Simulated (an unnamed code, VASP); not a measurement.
One calculation of F, two programs

```
F
1.0
     9.00000    0.00000    0.00000
     0.00000    9.50000    0.00000
     0.00000    0.00000   10.00000
F
2
Cartesian
  4.5000 4.7500 4.3009
  4.5000 4.7500 5.6991
```

Alike in both runs: functional PBEsol; k mesh 1 × 1 × 1; no spin polarisation.

The unnamed code relaxed the structure, and its values are those at the end. VASP's run is a single point on that final structure, the one shown.

|  | VASP | unnamed code |
| --- | --- | --- |
| version | VASP 6.6.1 | unnamed code |
| potentials or method | VASP PAW PBE potentials, release 64 (F), cutoff 520 eV | plane waves, PAW |
| occupations | methfessel-paxton of order 1, width 0.05 eV | cold, width 0.05 eV |
| valence electrons in the cell | 14 | 14 |

The unnamed code gave:

| Property | Result |
| --- | --- |
| rms of the force components (eV/Å) | 0.000 |

What did VASP give for the same quantities?

rms of the force components (eV/Å): 0.251.

VASP's potentials were made for PBE, not for PBEsol. The unnamed code's warnings: stress scf threshold loose.
